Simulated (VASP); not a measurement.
# CmSe (R-3m) in VASP: single point with PBEsol

Aim: the single point of CmSe with PBEsol.

Everything below comes from runs of VASP 6.6.1. Logs are shortened: lines on timing, memory, paths and dates and some standing lists are left out, and cuts for length are marked.

## Step 1: The cell of the first run

The typed cell holds 2 atoms: a = 4.077 Å, b = 4.077 Å, c = 4.077 Å, α = 59.97°, β = 59.97°, γ = 59.97°.

## Step 2: Single point, PBEsol, collinear spin

File POSCAR:

```
CmSe
1.0
    2.0377533432      1.1764974412      3.3295465771
   -2.0377533432      1.1764974412      3.3295465771
    0.0000000000     -2.3529948825      3.3295465770
Cm Se
1 1
Direct
    0.5000000000      0.5000000000      0.5000000000
    0.0000000000      0.0000000000      0.0000000000
```

File INCAR.step1:

```
PREC = Accurate
ENCUT = 520
EDIFF = 1E-7
ISMEAR = 0
SIGMA = 0.05
LREAL = False
LASPH = True
NELM = 150
ALGO = Fast
ISIF = 2
LWAVE = False
LCHARG = True
ISPIN = 2
MAGMOM = 7.03 0
LMAXMIX = 6
GGA = PS
NBANDS = 23
```

File KPOINTS.step1:

```
regular mesh
0
Gamma
  10 10 10
```

File INCAR.step2:

```
PREC = Accurate
ENCUT = 520
EDIFF = 1E-7
ISMEAR = -5
SIGMA = 0.05
LREAL = False
LASPH = True
NELM = 150
ALGO = Fast
ISIF = 2
LWAVE = False
LCHARG = False
ISPIN = 2
MAGMOM = 7.03 0
LORBIT = 11
LMAXMIX = 6
GGA = PS
NEDOS = 2001
ICHARG = 11
```

File KPOINTS.step2:

```
regular mesh
0
Gamma
  15 15 15
```

Potentials or basis: VASP PAW PBE potentials, release 64 (Cm, Se).

The run is started by

```console
> cat potpaw_PBE.64/Cm/POTCAR potpaw_PBE.64/Se/POTCAR > POTCAR
> cp INCAR.step1 INCAR
> cp KPOINTS.step1 KPOINTS
> mpirun -np 1 vasp_std > vasp.out
> cp INCAR.step2 INCAR
> cp KPOINTS.step2 KPOINTS
> mpirun -np 1 vasp_std > vasp.out
```

OUTCAR:

```text
PREC = Accurate
   ENCUT = 520
   EDIFF = 1E-7
   ISMEAR = -5
   LREAL = False
   LASPH = True
   NELM = 150
   ISIF = 2
   ISPIN = 2
   LORBIT = 11
   GGA = PS
   ICHARG = 11

 ion  position               nearest neighbor table
   1  0.500  0.500  0.500-   2 2.88   2 2.88   2 2.88   2 2.88   2 2.88   2 2.88
   2  0.000  0.000  0.000-   1 2.88   1 2.88   1 2.88   1 2.88   1 2.88   1 2.88

  LATTYP: Found a trigonal (rhomboedric) cell.
 ALAT       =     4.0770657741
 COS(alpha) =     0.5003823312

  Lattice vectors:

 A1 = (   2.0377533432,   1.1764974412,   3.3295465771)
 A2 = (  -2.0377533432,   1.1764974412,   3.3295465771)
 A3 = (   0.0000000000,  -2.3529948825,   3.3295465770)

Analysis of symmetry for initial positions (statically):
=====================================================================
 Subroutine PRICEL returns:
 Original cell was already a primitive cell.

 Routine SETGRP: Setting up the symmetry group for a
 trigonal (rhombohedral) supercell.

 Subroutine GETGRP returns: Found 12 space group operations
 (whereof 12 operations were pure point group operations)
 out of a pool of 12 trial point group operations.

The static configuration has the point symmetry D_3d.

Analysis of symmetry for dynamics (positions and initial velocities):
=====================================================================
 Subroutine PRICEL returns:
 Original cell was already a primitive cell.

 Routine SETGRP: Setting up the symmetry group for a
 trigonal (rhombohedral) supercell.

 Subroutine GETGRP returns: Found 12 space group operations
 (whereof 12 operations were pure point group operations)
 out of a pool of 12 trial point group operations.

The dynamic configuration has the point symmetry D_3d.

Analysis of structural, dynamic, and magnetic symmetry:
=====================================================================
 Subroutine PRICEL returns:
 Original cell was already a primitive cell.

 Routine SETGRP: Setting up the symmetry group for a
 trigonal (rhombohedral) supercell.

 Subroutine GETGRP returns: Found 12 space group operations
 (whereof 12 operations were pure point group operations)
 out of a pool of 12 trial point group operations.

The overall configuration has the point symmetry D_3d.

 Subroutine INISYM returns: Found 12 space group operations
 (whereof 12 operations are pure point group operations),
 and found     1 'primitive' translations

----------------------------------------------------------------------------------------

[... 114 lines left out ...]
     AMIX_MAG =   1.60;   BMIX_MAG =  1.00
  volume/ion in A,a.u.               =      23.95       161.60
  Fermi-wavevector in a.u.,A,eV,Ry     =   1.300326  2.457260 23.005381  1.690848
  Thomas-Fermi vector in A             =   2.431532
   LORBIT       =     11    0 simple, 1 ext, 2 COOP (PROOUT), +10 PAW based schemes
   GGA     = PS    functional components
   LHFCALC =     F    Hartree Fock is set to
   AEXX    =    0.0000 exact exchange contribution
   IVDW    =     0    specifies the selected vdW correction
   LEPSILON=     F    determine dielectric tensor
   LRPA    =     F    only Hartree local field effects (RPA)
 spin polarized calculation
 RMM-DIIS sequential band-by-band and
 Fermi weights with tetrahedron method with Bloechl corrections
  energy-cutoff  :      520.00
  volume of cell :       47.89
 maximum number of plane-waves:      1310

 number of electron      24.0000000 magnetization       6.6245116

 Free energy of the ion-electron system (eV)
  ---------------------------------------------------
  ext. energy  EPLUGINS =         0.00000000
  ---------------------------------------------------
  free energy    TOTEN  =       -25.29907654 eV

  energy without entropy =      -25.29907654  energy(sigma->0) =      -25.29907654

 E-fermi :   9.2566     XC(G=0): -11.0956

 val. band max:       11.2842717255   @ k =  -0.4667   0.4000   0.4000
 cond. band min:       9.1962578526   @ k =   0.0000   0.0000   0.0000
 fundamental gap:     -2.0880138729
 Fermi energy:         9.2566005863

 spin component 1

 k-point     1 :       0.0000    0.0000    0.0000
  band No.  band energies     occupation
      1     -42.9372      1.00000
      2     -12.7816      1.00000
      3     -12.7809      1.00000
      4     -12.7809      1.00000
      5      -5.7319      1.00000
      6       5.0845      1.00000
[... 541 lines left out ...]
     19      11.0618      0.00000
     20      11.1204      0.00000

 [... further k-points ...]

 spin component 2

 k-point     1 :       0.0000    0.0000    0.0000
  band No.  band energies     occupation
      1     -39.4335      1.00000
      2     -10.2515      1.00000
      3     -10.2507      1.00000
      4     -10.2507      1.00000
      5      -5.6862      1.00000
      6       6.0789      1.00000
[... 541 lines left out ...]
     19      12.1231      0.00000
     20      12.2395      0.00000

 [... further k-points ...]
[... 5 lines left out ...]
  --------------------------------------------------------------------------------------
  -------------------------------------------------------------------------------------
  Total        0.0580672      0.0580672      0.0559204     -0.0000000      0.0000000      0.0000000
  in kB        1.9425072      1.9425072      1.8706902     -0.0000000      0.0000000      0.0000000
  external PRESSURE =       1.9185682 kB  Pullay stress =       0.0000000 kB

 VOLUME and BASIS-vectors are now :
 -----------------------------------------------------------------------------
  energy-cutoff  :      520.00
  volume of cell :       47.89
      direct lattice vectors                 reciprocal lattice vectors
     2.037753343  1.176497441  3.329546577     0.245368264  0.141663433  0.100113732
    -2.037753343  1.176497441  3.329546577    -0.245368264  0.141663433  0.100113732
     0.000000000 -2.352994882  3.329546577     0.000000000 -0.283326866  0.100113732

 POSITION                                       TOTAL-FORCE (eV/Angst)
 -----------------------------------------------------------------------------------
      0.00000     -0.00000      4.99432        -0.000000     -0.000000      0.000000
      0.00000      0.00000      0.00000         0.000000      0.000000     -0.000000
 -----------------------------------------------------------------------------------
    total drift:                               -0.000000      0.000000      0.000000

  FREE ENERGIE OF THE ION-ELECTRON SYSTEM (eV)
  ---------------------------------------------------
  free  energy   TOTEN  =       -25.2990765370 eV

  energy  without entropy=      -25.2990765370  energy(sigma->0) =      -25.29907654

 total charge

# of ion       s       p       d       f       tot
--------------------------------------------------
    1        2.134   6.238   0.778   7.130  16.281
    2        1.434   2.454   0.055   0.000   3.944
--------------------------------------------------
tot          3.569   8.692   0.834   7.130  20.225

 magnetization (x)

# of ion       s       p       d       f       tot
--------------------------------------------------
    1        0.015  -0.103   0.075   6.463   6.449
    2       -0.005  -0.043   0.003   0.000  -0.045
--------------------------------------------------
tot          0.010  -0.146   0.078   6.463   6.405
```

OUTCAR.step1:

```text
PREC = Accurate
   ENCUT = 520
   EDIFF = 1E-7
   ISMEAR = 0
   LREAL = False
[... 1493 lines left out ...]
      0.00000     -0.00000      4.99432         0.000000     -0.000000      0.000000
      0.00000      0.00000      0.00000         0.000000      0.000000     -0.000000
 -----------------------------------------------------------------------------------
    total drift:                               -0.000000      0.000000      0.000000

  FREE ENERGIE OF THE ION-ELECTRON SYSTEM (eV)
  ---------------------------------------------------
  free  energy   TOTEN  =       -25.3053773734 eV

  energy  without entropy=      -25.3025982610  energy(sigma->0) =      -25.30398782
```

OSZICAR.step1:

```text
N       E                     dE             d eps       ncg     rms          rms(c)
DAV:   1     0.166398160431E+03    0.16640E+03   -0.10700E+04 10807   0.132E+03
DAV:   2    -0.246114558242E+00   -0.16664E+03   -0.15506E+03 11713   0.278E+02
DAV:   3    -0.269906410492E+02   -0.26745E+02   -0.26027E+02 12996   0.100E+02
[... 18 lines left out ...]
RMM:  22    -0.253053766715E+02   -0.13021E-05   -0.64008E-06 16054   0.112E-02    0.739E-03
RMM:  23    -0.253053769390E+02   -0.26752E-06   -0.36419E-06 14926   0.741E-03    0.218E-03
RMM:  24    -0.253053771308E+02   -0.19178E-06   -0.21067E-06 12990   0.493E-03    0.146E-03
RMM:  25    -0.253053772780E+02   -0.14725E-06   -0.14722E-06 10702   0.352E-03    0.704E-04
RMM:  26    -0.253053773734E+02   -0.95329E-07   -0.93387E-07  9947   0.265E-03
   1 F= -.25305377E+02 E0= -.25303988E+02  d E =-.277911E-02  mag=     6.6245
```

Wall time 27 min (1 thread of Intel Xeon Platinum 8559C (Emerald Rapids), shared host); peak memory 0.64 GiB.

Results:

```
Net moment                                            : 6.62 μB per cell
Site moments                                          : Cm +6.45; Se -0.04 μB
Valence electrons inside the program's atomic spheres : Cm 16.28; Se 3.94
```

Caveat: the magnetic or orbital state may not be the lowest; the PAW data sets were made with another functional, which shifts forces and pressure a little; spin-orbit coupling is left out, which moves the levels of the heavy elements.
